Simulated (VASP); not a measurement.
# SiC (F-43m) in VASP: a series of runs

SiC is run at these levels: LDA; tasks: single point.

Program: VASP 6.6.1. These are calculated values, not measurements. Logs are shortened: lines on timing, memory, paths and dates and some standing lists are left out, and cuts for length are marked.

**1. The cell of the first run**

The structure is cubic, space group F-43m (No. 216). The conventional cell has a = 4.195 Å, b = 4.195 Å, c = 4.195 Å, α = 90.00°, β = 90.00°, γ = 90.00°. Within 2.4 Å of Si (site symmetry -43m) lie 4 C at 1.82 Å. C (site symmetry -43m) has 4 Si at 1.82 Å within 2.4 Å.

**2. Single point, LDA (9.23 Å³/atom)**

INCAR reads:

```
SYSTEM = SiC
  PREC = Accurate
  ENCUT = 600
  EDIFF = 1E-6
  ISMEAR = 0
  SIGMA = 0.02
  LREAL = .False.
  LASPH = .True.
  NELM = 120
  ALGO = Normal
  ISIF = 2
  LWAVE = .False.
  LCHARG = .False.
  GGA = CA
  NBANDS = 11
  GGA_COMPAT = .False.
```

KPOINTS reads:

```
Automatic mesh
0
Gamma
  10 10 10
  0 0 0
```

POSCAR reads:

```
SiC
1.0
    0.0000000000      2.0975456526      2.0975456526
    2.0975456526      0.0000000000      2.0975456526
    2.0975456526      2.0975456526      0.0000000000
Si C
1 1
Direct
    0.7500000000      0.7500000000      0.7500000000
    0.0000000000      0.0000000000      0.0000000000
```

Potentials or basis: VASP PAW LDA potentials, release 64 (Si, C).

Run with:

```sh
cat potpaw_LDA.64/Si/POTCAR potpaw_LDA.64/C/POTCAR > POTCAR
mpirun -np 1 vasp_std > vasp.out
```

OUTCAR:

```text
SYSTEM = SiC
   PREC = Accurate
   ENCUT = 600
   EDIFF = 1E-6
   ISMEAR = 0
   LREAL = .False.
   LASPH = .True.
   NELM = 120
   ISIF = 2
   GGA = CA

 ion  position               nearest neighbor table
   1  0.750  0.750  0.750-   2 1.82   2 1.82   2 1.82   2 1.82
   2  0.000  0.000  0.000-   1 1.82   1 1.82   1 1.82   1 1.82

  LATTYP: Found a face centered cubic cell.
 ALAT       =     4.1950913052

  Lattice vectors:

 A1 = (   0.0000000000,   2.0975456526,   2.0975456526)
 A2 = (   2.0975456526,   0.0000000000,   2.0975456526)
 A3 = (   2.0975456526,   2.0975456526,   0.0000000000)

Analysis of symmetry for initial positions (statically):
=====================================================================
 Subroutine PRICEL returns:
 Original cell was already a primitive cell.

 Routine SETGRP: Setting up the symmetry group for a
 face centered cubic supercell.

 Subroutine GETGRP returns: Found 24 space group operations
 (whereof 24 operations were pure point group operations)
 out of a pool of 48 trial point group operations.

The static configuration has the point symmetry T_d .

Analysis of symmetry for dynamics (positions and initial velocities):
=====================================================================
 Subroutine PRICEL returns:
 Original cell was already a primitive cell.

 Routine SETGRP: Setting up the symmetry group for a
 face centered cubic supercell.

 Subroutine GETGRP returns: Found 24 space group operations
 (whereof 24 operations were pure point group operations)
 out of a pool of 48 trial point group operations.

The dynamic configuration has the point symmetry T_d .

 Subroutine INISYM returns: Found 24 space group operations
 (whereof 24 operations are pure point group operations),
 and found     1 'primitive' translations

----------------------------------------------------------------------------------------

                                     Primitive cell

  volume of cell :      18.4571

  direct lattice vectors                    reciprocal lattice vectors
     0.000000000  2.097545653  2.097545653    -0.238373834  0.238373834  0.238373834
     2.097545653  0.000000000  2.097545653     0.238373834 -0.238373834  0.238373834
     2.097545653  2.097545653  0.000000000     0.238373834  0.238373834 -0.238373834

  length of vectors
     2.966377510  2.966377510  2.966377510     0.412875592  0.412875592  0.412875592

  position of ions in fractional coordinates (direct lattice)
     0.750000000  0.750000000  0.750000000
     0.000000000  0.000000000  0.000000000

  ion indices of the primitive-cell ions
   primitive index   ion index
                 1           1
                 2           2

----------------------------------------------------------------------------------------

 KPOINTS: Automatic mesh

Automatic generation of k-mesh.
 Grid dimensions read from file:
 generate k-points for:   10   10   10

 Generating k-lattice:

  Cartesian coordinates                     Fractional coordinates (reciprocal lattice)
    -0.023837383  0.023837383  0.023837383     0.100000000  0.000000000  0.000000000
     0.023837383 -0.023837383  0.023837383     0.000000000  0.100000000  0.000000000
     0.023837383  0.023837383 -0.023837383     0.000000000  0.000000000  0.100000000

  Length of vectors
     0.041287559  0.041287559  0.041287559

  Shift w.r.t. Gamma in fractional coordinates (k-lattice)
     0.000000000  0.000000000  0.000000000

 Subroutine IBZKPT returns following result:
 ===========================================

 Found     47 irreducible k-points:

 Following reciprocal coordinates:
            Coordinates               Weight
  0.000000  0.000000  0.000000      1.000000
  0.100000  0.000000  0.000000      8.000000
  0.200000  0.000000  0.000000      8.000000
  0.300000  0.000000  0.000000      8.000000
  0.400000  0.000000  0.000000      8.000000
  0.500000  0.000000  0.000000      4.000000
[... 16 lines left out ...]
  0.300000  0.300000  0.000000      6.000000
  0.400000  0.300000  0.000000     24.000000
 [... further k-points ...]
   k-points           NKPTS =     47   k-points in BZ     NKDIM =     47   number of bands    NBANDS=     11
   number of dos      NEDOS =    301   number of ions     NIONS =      2
   total plane-waves  NPLWV =  13824
   dimension x,y,z NGX =    24 NGY =   24 NGZ =   24
   dimension x,y,z NGXF=    48 NGYF=   48 NGZF=   48
   ions per type =               1   1
   NGX,Y,Z   is equivalent  to a cutoff of  13.45, 13.45, 13.45 a.u.
   NGXF,Y,Z  is equivalent  to a cutoff of  26.90, 26.90, 26.90 a.u.
 SYSTEM =  SiC
   PREC   = accura    normal or accurate (medium, high low for compatibility)
   ISTART =      0    job   : 0-new  1-cont  2-samecut
   ICHARG =      2    charge: 1-file 2-atom 10-const
   ISPIN  =      1    spin polarized calculation?
   LNONCOLLINEAR =      F non collinear calculations
   LSORBIT =      F    spin-orbit coupling
   LASPH  =      T    aspherical Exc in radial PAW
   ENCUT  =  600.0 eV  44.10 Ry    6.64 a.u.   5.92  5.92  5.92*2*pi/ulx,y,z
   NELM   =    120;   NELMIN=  2; NELMDL= -5     # of ELM steps
   EDIFF  = 0.1E-05   stopping-criterion for ELM
   LREAL  =      F    real-space projection
   EDIFFG = 0.1E-04   stopping-criterion for IOM
   NSW    =      0    number of steps for IOM
   IBRION =     -1    ionic relax: 0-MD 1-quasi-New 2-CG
   NFREE  =      0    steps in history (QN), initial steepest desc. (CG)
   ISIF   =      2    stress and relaxation
   ISYM   =      2    0-nonsym 1-usesym 2-fastsym
   POTIM  = 0.5000    time-step for ionic-motion
   TEBEG  =    0.0;   TEEND  =   0.0 temperature during run
   PSTRESS=    0.0 pullay stress
   NELECT =       8.0000    total number of electrons
   NUPDOWN=      -1.0000    fix difference up-down
   EMIN   =  10.00;   EMAX   =-10.00  energy-range for DOS
   EFERMI =   0.00;   METHOD = LEGACY
   ISMEAR =     0;   SIGMA  =   0.02  broadening in eV -4-tet -1-fermi 0-gaus
   EFERMI_NEDOS =   21; number of points for ismear=-14 and -15
   IALGO  =     38    algorithm
   IMIX   =      4    mixing-type and parameters
     AMIX     =   0.40;   BMIX     =  1.00
     AMIX_MAG =   1.60;   BMIX_MAG =  1.00
  volume/ion in A,a.u.               =       9.23        62.28
  Fermi-wavevector in a.u.,A,eV,Ry     =   1.238939  2.341256 20.884547  1.534971
  Thomas-Fermi vector in A             =   2.373444
   LORBIT       =      0    0 simple, 1 ext, 2 COOP (PROOUT), +10 PAW based schemes
   GGA     = CA    functional components
   LHFCALC =     F    Hartree Fock is set to
   AEXX    =    0.0000 exact exchange contribution
   IVDW    =     0    specifies the selected vdW correction
   LEPSILON=     F    determine dielectric tensor
   LRPA    =     F    only Hartree local field effects (RPA)
 non-spin polarized calculation
 Gauss-broadening in eV      SIGMA  =   0.02
  energy-cutoff  :      600.00
  volume of cell :       18.46
 maximum number of plane-waves:       636
   NGX = 11   NGY = 11   NGZ = 11

 number of electron       8.0000000 magnetization

 Free energy of the ion-electron system (eV)
  ---------------------------------------------------
  ext. energy  EPLUGINS =         0.00000000
  ---------------------------------------------------
  free energy    TOTEN  =       -16.50236697 eV

  energy without entropy =      -16.50236697  energy(sigma->0) =      -16.50236697

 E-fermi :   9.5192     XC(G=0): -12.0503

 val. band max:        9.4128810181   @ k =   0.0000   0.0000   0.0000
 cond. band min:      10.6125755069   @ k =   0.5000   0.5000   0.0000
 fundamental gap:      1.1996944888
 Fermi energy:         9.5192481587

 k-point     1 :       0.0000    0.0000    0.0000
  band No.  band energies     occupation
      1      -6.8226      2.00000
      2       9.4129      2.00000
      3       9.4129      2.00000
      4       9.4129      2.00000
      5      17.0694      0.00000
      6      17.4374      0.00000
      7      17.4374      0.00000
      8      17.4374      0.00000
      9      24.5596      0.00000
     10      24.5596      0.00000
     11      27.4353      0.00000

 k-point     2 :       0.1000    0.0000    0.0000
  band No.  band energies     occupation
      1      -6.6085      2.00000
      2       8.3953      2.00000
      3       9.2764      2.00000
      4       9.2764      2.00000
      5      17.0116      0.00000
      6      17.6959      0.00000
      7      17.6959      0.00000
      8      17.9952      0.00000
      9      23.5023      0.00000
     10      23.5023      0.00000
     11      26.4937      0.00000

 k-point     3 :       0.2000    0.0000    0.0000
  band No.  band energies     occupation
      1      -5.9738      2.00000
      2       6.1776      2.00000
      3       8.9628      2.00000
      4       8.9628      2.00000
      5      16.5951      0.00000
      6      18.0227      0.00000
      7      18.0227      0.00000
      8      19.2365      0.00000
      9      22.8075      0.00000
     10      22.8075      0.00000
     11      25.6175      0.00000

 k-point     4 :       0.3000    0.0000    0.0000
  band No.  band energies     occupation
      1      -4.9501      2.00000
      2       3.6961      2.00000
      3       8.6399      2.00000
      4       8.6399      2.00000
      5      16.1981      0.00000
      6      17.7251      0.00000
      7      17.7251      0.00000
      8      19.9834      0.00000
      9      23.8116      0.00000
     10      23.8116      0.00000
     11      25.5627      0.00000

 k-point     5 :       0.4000    0.0000    0.0000
  band No.  band energies     occupation
      1      -3.6498      2.00000
      2       1.4313      2.00000
      3       8.4168      2.00000
      4       8.4168      2.00000
      5      15.9518      0.00000
      6      17.2247      0.00000
      7      17.2247      0.00000
      8      20.0481      0.00000
      9      25.9618      0.00000
     10      25.9618      0.00000
     11      26.3250      0.00000
[... 211 lines left out ...]
 k-point    21 :      -0.3000    0.2000    0.0000
  band No.  band energies     occupation
      1      -3.4136      2.00000
      2       2.6756      2.00000
      3       5.3657      2.00000
      4       8.2046      2.00000
      5      15.3060      0.00000
      6      18.5448      0.00000
      7      18.7360      0.00000
      8      20.7449      0.00000
      9      22.7771      0.00000
     10      25.9227      0.00000
     11      29.7138      0.00000

 k-point    22 :      -0.2000    0.2000    0.0000
  band No.  band energies     occupation
      1      -4.6088      2.00000
      2       4.4652      2.00000
      3       5.9636      2.00000
      4       8.7693      2.00000
      5      16.4297      0.00000
      6      18.3304      0.00000
      7      18.4356      0.00000
      8      19.5286      0.00000
      9      21.3715      0.00000
     10      25.8426      0.00000
     11      29.6993      0.00000

 k-point    23 :       0.3000    0.3000    0.0000
  band No.  band energies     occupation
      1      -4.3220      2.00000
      2       5.0728      2.00000
      3       6.8836      2.00000
      4       6.8836      2.00000
      5      12.6912      0.00000
      6      15.3554      0.00000
      7      21.9495      0.00000
      8      21.9495      0.00000
      9      23.1411      0.00000
     10      27.3437      0.00000
     11      32.3352      0.00000

 k-point    24 :       0.4000    0.3000    0.0000
  band No.  band energies     occupation
      1      -3.3514      2.00000
      2       3.7453      2.00000
      3       6.0224      2.00000
      4       6.6046      2.00000
      5      12.3011      0.00000
      6      15.4062      0.00000
      7      22.1728      0.00000
      8      22.3005      0.00000
      9      24.4129      0.00000
     10      28.4625      0.00000
     11      32.2683      0.00000

 [... further k-points ...]

------------------------ aborting loop because EDIFF is reached ----------------------------------------

  FORCE on cell =-STRESS in cart. coord.  units (eV):
  Direction    XX          YY          ZZ          XY          YZ          ZX
  --------------------------------------------------------------------------------------
  -------------------------------------------------------------------------------------
  Total        3.0189280      3.0189280      3.0189280      0.0000000      0.0000000      0.0000000
  in kB      262.0589986    262.0589986    262.0589986      0.0000000      0.0000000      0.0000000
  external PRESSURE =     262.0589986 kB  Pullay stress =       0.0000000 kB

 VOLUME and BASIS-vectors are now :
 -----------------------------------------------------------------------------
  energy-cutoff  :      600.00
  volume of cell :       18.46
      direct lattice vectors                 reciprocal lattice vectors
     0.000000000  2.097545653  2.097545653    -0.238373834  0.238373834  0.238373834
     2.097545653  0.000000000  2.097545653     0.238373834 -0.238373834  0.238373834
     2.097545653  2.097545653  0.000000000     0.238373834  0.238373834 -0.238373834

 POSITION                                       TOTAL-FORCE (eV/Angst)
 -----------------------------------------------------------------------------------
      3.14632      3.14632      3.14632        -0.000000     -0.000000     -0.000000
      0.00000      0.00000      0.00000         0.000000      0.000000      0.000000
 -----------------------------------------------------------------------------------
    total drift:                                0.000000      0.000000      0.000000

  FREE ENERGIE OF THE ION-ELECTRON SYSTEM (eV)
  ---------------------------------------------------
  free  energy   TOTEN  =       -16.5023669687 eV

  energy  without entropy=      -16.5023669687  energy(sigma->0) =      -16.50236697
```

Wall time 4.6 s (1 thread of Intel Xeon 8481C, shared host); peak memory 0.13 GiB.

Results:

| Quantity | Value |
| --- | --- |
| Free energy | -16.5024 eV |
| Pressure | 26.2 GPa |
| Band gap on the k mesh | 1.20 eV (least direct gap 4.61 eV) |

Caveat: the cell stands under pressure. A k mesh can miss the band edges.

**3. Single point, LDA (11.05 Å³/atom)**

This run uses another cell than the first one, of 11.05 Å³/atom.

INCAR reads:

```
SYSTEM = SiC
PREC = Accurate ; ENCUT = 600
EDIFF = 1E-6 ; ISMEAR = 0
SIGMA = 0.02 ; LREAL = .FALSE.
LASPH = .TRUE. ; NELM = 120
ALGO = Normal ; ISIF = 2
LWAVE = .FALSE. ; LCHARG = .FALSE.
GGA = CA ; NBANDS = 11
GGA_COMPAT = .FALSE.
```

KPOINTS reads:

```
Automatic mesh
0
G
  10 10 10
  0 0 0
```

POSCAR reads:

```
SiC
1.0
    0.0000000000      2.2276132398      2.2276132398
    2.2276132398      0.0000000000      2.2276132398
    2.2276132398      2.2276132398      0.0000000000
Si C
1 1
Direct
    0.7500000000      0.7500000000      0.7500000000
    0.0000000000      0.0000000000      0.0000000000
```

Potentials or basis: VASP PAW LDA potentials, release 64 (Si, C).

Run with:

```sh
cat potpaw_LDA.64/Si/POTCAR potpaw_LDA.64/C/POTCAR > POTCAR
mpirun -np 1 vasp_std > vasp.out
```

It took 9.7 s on 1 thread of Intel Xeon 8481C, shared host; peak memory 0.14 GiB.

Results (log left out):

```
Free energy            : -16.5469 eV
Pressure               : -16.5 GPa
Band gap on the k mesh : 1.36 eV (least direct gap 4.42 eV)
```

Levels at points of the mesh, in eV from the valence-band top:
| k point | band 2 | band 3 | band 4 | band 5 | band 6 | band 7 |
| --- | --- | --- | --- | --- | --- | --- |
| (0.00, 0.00, 0.00) | 0.00 | 0.00 | 0.00 | 5.52 | 6.76 | 6.76 |
| (0.50, 0.00, 0.00) | -8.20 | -1.04 | -1.04 | 4.80 | 6.87 | 6.87 |
| (0.50, 0.50, 0.00) | -7.61 | -3.06 | -3.06 | 1.36 | 3.96 | 13.08 |

Caveat: the cell stands under tension. A k mesh can miss the band edges.

**4. Single point, LDA (10.45 Å³/atom)**

This run uses another cell than the first one, of 10.45 Å³/atom.

INCAR reads:

```
  PREC = Accurate
  ENCUT = 600
  EDIFF = 1E-6
  ISMEAR = 0
  SIGMA = 0.02
  LREAL = False
  LASPH = True
  NELM = 120
  ALGO = Normal
  ISIF = 2
  LWAVE = False
  LCHARG = True
  LELF = True
  LVHAR = True
  NBANDS = 11
  GGA_COMPAT = False
```

KPOINTS reads:

```
Automatic mesh
0
Gamma
  10 10 10
```

POSCAR reads:

```
SiC
1.0
    0.0000000000      2.1859658153      2.1859658153
    2.1859658153      0.0000000000      2.1859658153
    2.1859658153      2.1859658153      0.0000000000
Si C
1 1
Direct
    0.7500000000      0.7500000000      0.7500000000
    0.0000000000      0.0000000000      0.0000000000
```

Potentials or basis: VASP PAW LDA potentials, release 64 (Si, C).

Run with:

```sh
cat potpaw_LDA.64/Si/POTCAR potpaw_LDA.64/C/POTCAR > POTCAR
mpirun -np 1 vasp_std > vasp.out
```

OUTCAR:

```text
PREC = Accurate
   ENCUT = 600
   EDIFF = 1E-6
   ISMEAR = 0
   LREAL = False
   LASPH = True
   NELM = 120
   ISIF = 2

 ion  position               nearest neighbor table
   1  0.750  0.750  0.750-   2 1.89   2 1.89   2 1.89   2 1.89
   2  0.000  0.000  0.000-   1 1.89   1 1.89   1 1.89   1 1.89

  LATTYP: Found a face centered cubic cell.
 ALAT       =     4.3719316306

  Lattice vectors:

 A1 = (   0.0000000000,   2.1859658153,   2.1859658153)
 A2 = (   2.1859658153,   0.0000000000,   2.1859658153)
[... 523 lines left out ...]

  FORCE on cell =-STRESS in cart. coord.  units (eV):
  Direction    XX          YY          ZZ          XY          YZ          ZX
  --------------------------------------------------------------------------------------
  -------------------------------------------------------------------------------------
  Total       -0.8047481     -0.8047481     -0.8047481      0.0000000      0.0000000      0.0000000
  in kB      -61.7177994    -61.7177994    -61.7177994      0.0000000      0.0000000      0.0000000
  external PRESSURE =     -61.7177994 kB  Pullay stress =       0.0000000 kB

 VOLUME and BASIS-vectors are now :
 -----------------------------------------------------------------------------
  energy-cutoff  :      600.00
  volume of cell :       20.89
      direct lattice vectors                 reciprocal lattice vectors
     0.000000000  2.185965815  2.185965815    -0.228731848  0.228731848  0.228731848
     2.185965815  0.000000000  2.185965815     0.228731848 -0.228731848  0.228731848
     2.185965815  2.185965815  0.000000000     0.228731848  0.228731848 -0.228731848

 POSITION                                       TOTAL-FORCE (eV/Angst)
 -----------------------------------------------------------------------------------
      3.27895      3.27895      3.27895        -0.000000     -0.000000     -0.000000
      0.00000      0.00000      0.00000         0.000000      0.000000      0.000000
 -----------------------------------------------------------------------------------
    total drift:                               -0.000000     -0.000000     -0.000000

  FREE ENERGIE OF THE ION-ELECTRON SYSTEM (eV)
  ---------------------------------------------------
  free  energy   TOTEN  =       -16.6337625652 eV

  energy  without entropy=      -16.6337625652  energy(sigma->0) =      -16.63376257
```

It took 14 s on 1 thread of Intel Xeon 8481C, shared host; peak memory 0.14 GiB.

What came out:

| Item | Value |
| --- | --- |
| Free energy | -16.6338 eV |
| Pressure | -6.2 GPa |
| Band gap on the k mesh | 1.31 eV (least direct gap 4.49 eV) |

Levels at points of the mesh, in eV from the valence-band top:
```
           k point  band 1  band 2  band 3  band 4  band 5  band 6  band 7  band 8
(0.00, 0.00, 0.00)  -15.24    0.00    0.00    0.00    6.18    7.13    7.13    7.13
(0.50, 0.00, 0.00)  -11.66   -8.50   -1.05   -1.05    5.30    7.09    7.09    9.86
(0.50, 0.50, 0.00)  -10.18   -7.78   -3.17   -3.17    1.31    4.16   13.72   13.72
```

Caveat: the cell stands under tension.

**5. The runs side by side**

| cell | gap on the mesh (eV) | pressure (GPa) |
| --- | --- | --- |
| a = 2.966 Å, angles 60.0°, 2 atoms | 1.20 | 26.2 |
| a = 3.150 Å, angles 60.0°, 2 atoms | 1.36 | -16.5 |
| a = 3.091 Å, angles 60.0°, 2 atoms | 1.31 | -6.2 |

Alike in all rows: task single point; level LDA; potentials or basis VASP PAW LDA potentials, release 64 (Si, C); no spin polarisation; k mesh 10 × 10 × 10; cutoff (eV) 600; smearing gaussian 0.02 eV.

Caveats: the cell stands under tension (at least some runs); the cell stands under pressure (at least some runs).

Total energies depend on the potentials used, so only differences within one code and one set of settings carry meaning.
